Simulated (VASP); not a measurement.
# TaN (P6_3mc) in VASP: further runs, part 2 of 2

VASP 6.6.1. Earlier steps stand in the parts before.

## Step 4: Single point, r2SCAN (biaxial strain in the a-b plane: -1.5 %, then relaxed in part)

Contents of POSCAR:

```
TaN
1.0
    3.0874419992      0.0000000000      0.0000000000
   -1.5437209996      2.6738032040      0.0000000000
    0.0000000000      0.0000000000      6.1557477333
Ta N
2 2
Direct
    0.3333333333      0.6666666667      0.0332277204
    0.6666666667      0.3333333333      0.5332277204
    0.3333333333      0.6666666667      0.3517722796
    0.6666666667      0.3333333333      0.8517722796
```

Contents of INCAR.step1:

```
SYSTEM = TaN
PREC     = Accurate       ! precision mode
ENCUT    = 520            ! plane-wave cutoff, eV
ISMEAR   = 0              ! smearing method
SIGMA    = 0.1            ! smearing width, eV
LREAL    = .False.        ! projectors in reciprocal space
LASPH    = .True.         ! aspherical terms in the spheres
NELM     = 80             ! most SCF steps
NBANDS   = 24             ! bands
GGA      = PE             ! functional
ALGO     = Normal         ! electronic algorithm
EDIFF    = 1E-4           ! SCF threshold, eV
LWAVE    = .True.         ! write WAVECAR
LCHARG   = .False.        ! write CHGCAR
```

Contents of INCAR.step2:

```
SYSTEM = TaN
PREC     = Accurate       ! precision mode
ENCUT    = 520            ! plane-wave cutoff, eV
EDIFF    = 1E-7           ! SCF threshold, eV
ISMEAR   = 0              ! smearing method
SIGMA    = 0.1            ! smearing width, eV
LREAL    = .False.        ! projectors in reciprocal space
LASPH    = .True.         ! aspherical terms in the spheres
NELM     = 80             ! most SCF steps
ALGO     = Normal         ! electronic algorithm
ISIF     = 2              ! what is computed and relaxed
LWAVE    = .False.        ! write WAVECAR
LCHARG   = .False.        ! write CHGCAR
METAGGA  = R2SCAN         ! meta-GGA
LMIXTAU  = .True.       
NBANDS   = 24             ! bands
ISTART   = 1
```

Contents of KPOINTS:

```
Automatic mesh
0
Gamma
  18 18 10
  0 0 0
```

Potentials or basis: VASP PAW PBE potentials, release 64 (Ta_pv, N).

Command:

```
$ cat potpaw_PBE.64/Ta_pv/POTCAR potpaw_PBE.64/N/POTCAR > POTCAR
$ cp INCAR.step1 INCAR
$ mpirun -np 1 vasp_std > vasp.out
$ cp INCAR.step2 INCAR
$ mpirun -np 1 vasp_std > vasp.out
```

OUTCAR:

```text
SYSTEM = TaN
   PREC = Accurate
   ENCUT = 520
   EDIFF = 1E-7
   ISMEAR = 0
   LREAL = .False.
   LASPH = .True.
   NELM = 80
   ISIF = 2
   METAGGA = R2SCAN
   ISTART = 1

 ion  position               nearest neighbor table
   1  0.333  0.667  0.033-   3 1.96   4 2.10   4 2.10   4 2.10   2 3.56   2 3.56   2 3.56   2 3.56
                             2 3.56   2 3.56
   2  0.667  0.333  0.533-   4 1.96   3 2.10   3 2.10   3 2.10   1 3.56   1 3.56   1 3.56   1 3.56
                             1 3.56   1 3.56
   3  0.333  0.667  0.352-   1 1.96   2 2.10   2 2.10   2 2.10
   4  0.667  0.333  0.852-   2 1.96   1 2.10   1 2.10   1 2.10

  LATTYP: Found a hexagonal cell.
 ALAT       =     3.0874419992
 C/A-ratio  =     1.9938019030

  Lattice vectors:

 A1 = (   3.0874419992,   0.0000000000,   0.0000000000)
 A2 = (  -1.5437209996,   2.6738032040,   0.0000000000)
 A3 = (   0.0000000000,   0.0000000000,   6.1557477333)

Analysis of symmetry for initial positions (statically):
=====================================================================
 Subroutine PRICEL returns:
 Original cell was already a primitive cell.

 Routine SETGRP: Setting up the symmetry group for a
 hexagonal supercell.

 Subroutine GETGRP returns: Found 12 space group operations
 (whereof  6 operations were pure point group operations)
 out of a pool of 24 trial point group operations.

The static configuration has the point symmetry C_3v.
 The point group associated with its full space group is C_6v.

Analysis of symmetry for dynamics (positions and initial velocities):
=====================================================================
 Subroutine PRICEL returns:
 Original cell was already a primitive cell.

 Routine SETGRP: Setting up the symmetry group for a
 hexagonal supercell.

 Subroutine GETGRP returns: Found 12 space group operations
 (whereof  6 operations were pure point group operations)
 out of a pool of 24 trial point group operations.

The dynamic configuration has the point symmetry C_3v.
 The point group associated with its full space group is C_6v.

[... 123 lines left out ...]
  volume/ion in A,a.u.               =      12.70        85.73
  Fermi-wavevector in a.u.,A,eV,Ry     =   1.403207  2.651677 26.789741  1.968990
  Thomas-Fermi vector in A             =   2.525892
   LORBIT       =      0    0 simple, 1 ext, 2 COOP (PROOUT), +10 PAW based schemes
   METAGGA = R2SCAN    functional components
   LHFCALC =     F    Hartree Fock is set to
   AEXX    =    0.0000 exact exchange contribution
   IVDW    =     0    specifies the selected vdW correction
   LEPSILON=     F    determine dielectric tensor
   LRPA    =     F    only Hartree local field effects (RPA)
 non-spin polarized calculation
 Gauss-broadening in eV      SIGMA  =   0.10
  energy-cutoff  :      520.00
  volume of cell :       50.82
 maximum number of plane-waves:      1384
 NGX is ok and might be reduce to    24

 number of electron      32.0000001 magnetization

 Free energy of the ion-electron system (eV)
  ---------------------------------------------------
  ext. energy  EPLUGINS =         0.00000000
  ---------------------------------------------------
  free energy    TOTEN  =      -119.07525775 eV

  energy without entropy =     -119.07285856  energy(sigma->0) =     -119.07405816

 E-fermi :   6.6662     XC(G=0): -13.1584

 val. band max:        6.6640190638   @ k =   0.0556   0.0556   0.4000
 cond. band min:       6.6682950693   @ k =   0.1111   0.0000   0.1000
 fundamental gap:      0.0042760056
 Fermi energy:         6.6662103955

 k-point     1 :       0.0000    0.0000    0.0000
  band No.  band energies     occupation
      1     -30.2210      2.00000
      2     -29.8542      2.00000
      3     -29.5325      2.00000
      4     -29.5325      2.00000
      5     -29.5046      2.00000
      6     -29.5046      2.00000
[... 637 lines left out ...]
     23      12.4283      0.00000
     24      13.3901      0.00000

 [... further k-points ...]

------------------------ aborting loop because EDIFF is reached ----------------------------------------

  FORCE on cell =-STRESS in cart. coord.  units (eV):
  Direction    XX          YY          ZZ          XY          YZ          ZX
  --------------------------------------------------------------------------------------
  -------------------------------------------------------------------------------------
  Total        2.1186810      2.1186810      0.5734929      0.0000000      0.0000000      0.0000000
  in kB       66.7985591     66.7985591     18.0812973      0.0000000      0.0000000      0.0000000
  external PRESSURE =      50.5594719 kB  Pullay stress =       0.0000000 kB

 VOLUME and BASIS-vectors are now :
 -----------------------------------------------------------------------------
  energy-cutoff  :      520.00
  volume of cell :       50.82
      direct lattice vectors                 reciprocal lattice vectors
     3.087441999  0.000000000  0.000000000     0.323892724  0.186999552  0.000000000
    -1.543721000  2.673803204  0.000000000     0.000000000  0.373999103  0.000000000
     0.000000000  0.000000000  6.155747733     0.000000000  0.000000000  0.162449802

 POSITION                                       TOTAL-FORCE (eV/Angst)
 -----------------------------------------------------------------------------------
     -0.00000      1.78254      0.20454         0.000000     -0.000000     -0.034369
      1.54372      0.89127      3.28242        -0.000000      0.000000     -0.034369
     -0.00000      1.78254      2.16542         0.000000      0.000000      0.034369
      1.54372      0.89127      5.24330         0.000000     -0.000000      0.034369
 -----------------------------------------------------------------------------------
    total drift:                               -0.000000      0.000000      0.000812

  FREE ENERGIE OF THE ION-ELECTRON SYSTEM (eV)
  ---------------------------------------------------
  free  energy   TOTEN  =      -119.0752577530 eV

  energy  without entropy=     -119.0728585583  energy(sigma->0) =     -119.07405816
```

It took 11 min on 1 thread of Intel Xeon Platinum 8488C (Sapphire Rapids), shared host; peak memory 0.35 GiB.

Results:

| Item | Value |
| --- | --- |
| Free energy | -119.0753 eV |
| Pressure | 5.1 GPa |
| Largest force | 0.034 eV/Å |
| Band gap on the k mesh | zero (bands 16 and 17 overlap by 0.07 eV) |

Forces on the atoms (eV/Å):
```
Ta   0.000  0.000 -0.034
Ta   0.000  0.000 -0.034
N    0.000  0.000  0.034
N    0.000  0.000  0.034
```

Stress tensor (GPa, compression positive):
```
6.68 0.00 0.00
0.00 6.68 0.00
0.00 0.00 1.81
```

Levels at points of the mesh, in eV from the Fermi level:
| k point | band 14 | band 15 | band 16 | band 17 | band 18 | band 19 |
| --- | --- | --- | --- | --- | --- | --- |
| (0.00, 0.00, 0.00) | -4.56 | -0.98 | -0.83 | 0.34 | 0.34 | 2.53 |
| (0.50, 0.00, 0.00) | -3.78 | -2.52 | -0.60 | 1.24 | 2.55 | 2.93 |
| (0.00, 0.00, 0.50) | -5.07 | -0.05 | -0.05 | 1.14 | 1.14 | 1.14 |
| (0.50, 0.00, 0.50) | -4.94 | -1.16 | -1.16 | 1.69 | 1.69 | 3.85 |

Caveat: the cell differs from its parent crystal (biaxial strain in the a-b plane: -1.5 %, then relaxed in part); the cell stands under pressure; the PAW data sets were made with another functional, which shifts forces and pressure a little; spin-orbit coupling is left out, which moves the levels of the heavy elements.

## Step 5: Single point, r2SCAN (strain along c alone, the other axes held: +4.5 %, then relaxed in part)

Contents of POSCAR:

```
TaN
1.0
    3.1344588821      0.0000000000      0.0000000000
   -1.5672294410      2.7145210190      0.0000000000
    0.0000000000      0.0000000000      6.3607655154
Ta N
2 2
Direct
    0.3333333333      0.6666666667      0.0344911709
    0.6666666667      0.3333333333      0.5344911709
    0.3333333333      0.6666666667      0.3505088291
    0.6666666667      0.3333333333      0.8505088291
```

Contents of INCAR.step1:

```
SYSTEM = TaN
ALGO = Normal ; EDIFF = 1E-4
ENCUT = 520 ; GGA = PE
ISMEAR = 0 ; LASPH = .TRUE.
LCHARG = .FALSE. ; LREAL = .FALSE.
LWAVE = .TRUE. ; NBANDS = 24
NELM = 80 ; PREC = Accurate
SIGMA = 0.1
```

Contents of INCAR.step2:

```
SYSTEM = TaN
ALGO = Normal ; EDIFF = 1E-7
ENCUT = 520 ; ISIF = 2
ISMEAR = 0 ; ISTART = 1
LASPH = .TRUE. ; LCHARG = .FALSE.
LMIXTAU = .TRUE. ; LREAL = .FALSE.
LWAVE = .FALSE. ; METAGGA = R2SCAN
NBANDS = 24 ; NELM = 80
PREC = Accurate ; SIGMA = 0.1
```

Contents of KPOINTS:

```
k-points
0
G
  18 18 10
  0 0 0
```

Command:

```
$ cat potpaw_PBE.64/Ta_pv/POTCAR potpaw_PBE.64/N/POTCAR > POTCAR
$ cp INCAR.step1 INCAR
$ mpirun -np 1 vasp_std > vasp.out
$ cp INCAR.step2 INCAR
$ mpirun -np 1 vasp_std > vasp.out
```

Run time: 11 min. Hardware: 1 thread of Intel Xeon Platinum 8488C (Sapphire Rapids), shared host; peak memory 0.36 GiB.

The run converged. Its results:

* Free energy: -118.9547 eV
* Pressure: -12.2 GPa
* Largest force: 0.019 eV/Å
* Band gap on the k mesh: 0.05 eV (least direct gap 0.16 eV)

Forces on the atoms (eV/Å):
```
Ta   0.000  0.000 -0.019
Ta   0.000  0.000 -0.019
N    0.000  0.000  0.019
N    0.000  0.000  0.019
```

Stress tensor (GPa, compression positive):
```
 -7.17   0.00   0.00
  0.00  -7.17   0.00
  0.00   0.00 -22.29
```

Levels at points of the mesh, in eV from the valence-band top:
| k point | band 12 | band 13 | band 14 | band 15 | band 16 | band 17 | band 18 | band 19 | band 20 | band 21 |
| --- | --- | --- | --- | --- | --- | --- | --- | --- | --- | --- |
| (0.00, 0.00, 0.00) | -4.80 | -3.97 | -3.97 | -0.88 | -0.84 | 0.54 | 0.54 | 2.49 | 2.49 | 2.74 |
| (0.50, 0.00, 0.00) | -5.13 | -4.71 | -3.33 | -2.19 | -0.53 | 1.23 | 2.52 | 2.87 | 3.94 | 4.29 |
| (0.00, 0.00, 0.50) | -4.43 | -4.43 | -4.43 | -0.12 | -0.12 | 1.22 | 1.22 | 1.22 | 1.22 | 4.74 |
| (0.50, 0.00, 0.50) | -5.43 | -4.37 | -4.37 | -1.05 | -1.05 | 1.69 | 1.69 | 3.79 | 3.79 | 5.02 |

Caveat: the cell differs from its parent crystal (strain along c alone, the other axes held: +4.5 %, then relaxed in part); the stress differs along the axes, from -22 to -7 GPa; the smearing spreads over this small gap; the PAW data sets were made with another functional, which shifts forces and pressure a little; spin-orbit coupling is left out, which moves the levels of the heavy elements. A k mesh can miss the band edges.

## Step 6: Overview

| cell | gap on the mesh (eV) | pressure (GPa) | largest force (eV/Å) |
| --- | --- | --- | --- |
| a = 3.228, b = 3.228, c = 5.949 Å, angles 90.0, 90.0, 120.0°, 4 atoms, atomic positions A | none | -5.5 | 0.04 |
| a = 3.087, b = 3.087, c = 6.142 Å, angles 90.0, 90.0, 120.0°, 4 atoms, atomic positions B | none | 5.8 | 0.45 |
| a = 3.087, b = 3.087, c = 6.156 Å, angles 90.0, 90.0, 120.0°, 4 atoms, atomic positions C | none | 5.1 | 0.03 |
| a = 3.134, b = 3.134, c = 6.361 Å, angles 90.0, 90.0, 120.0°, 4 atoms, atomic positions D | 0.05 | -12.2 | 0.02 |

Alike in all rows: task single point; level r2SCAN; potentials or basis VASP PAW PBE potentials, release 64 (Ta_pv, N); no spin polarisation; k mesh 18 × 18 × 10; cutoff (eV) 520; smearing gaussian 0.1 eV.

Caveats: the PAW data sets were made with another functional, which shifts forces and pressure a little; spin-orbit coupling is left out, which moves the levels of the heavy elements; the stress differs along the axes, from -9 to 2 GPa (at least some runs); the stress differs along the axes, from 0 to 9 GPa (at least some runs); the cell stands under pressure (at least some runs); the stress differs along the axes, from -22 to -7 GPa (at least some runs); the smearing spreads over this small gap (at least some runs).

Absolute energies hang on the potentials; compare differences alone.
